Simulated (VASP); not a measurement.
A run of VASP 6.6.1:

Contents of INCAR:

```
PREC = Accurate ; ENCUT = 520
EDIFF = 1E-6 ; ISMEAR = 0
SIGMA = 0.1 ; LREAL = False
LASPH = True ; NELM = 150
ALGO = Normal ; ISIF = 2
LWAVE = False ; LCHARG = True
ISPIN = 2 ; MAGMOM = 0.69 0
LORBIT = 11 ; LMAXMIX = 4
GGA = PE ; LELF = True
LVHAR = True ; NBANDS = 20
```

File KPOINTS:

```
regular mesh
0
Gamma
  6 6 6
```

The input POSCAR:

```
TiBr
1.0
    3.2732387236      0.0000000000      0.0000000000
    0.0000000000      3.2732387236      0.0000000000
    0.0000000000      0.0000000000      3.2732387236
Ti Br
1 1
Direct
    0.0000000000      0.0000000000      0.0000000000
    0.5000000000      0.5000000000      0.5000000000
```

Potentials or basis: VASP PAW PBE potentials, release 64 (Ti_sv, Br).

Run with:

```console
$ cat potpaw_PBE.64/Ti_sv/POTCAR potpaw_PBE.64/Br/POTCAR > POTCAR
$ mpirun -np 1 vasp_std > vasp.out
```

Hardware: 1 thread of Intel(R) Xeon(R) 6975P-C (Granite Rapids), on a shared host.

Q: Estimate the wall time of this run.

A: Wall time 9.2 s on 1 thread of Intel(R) Xeon(R) 6975P-C (Granite Rapids) (shared host), peak memory 0.16 GiB. Counts: scf iterations 14, k points 20.
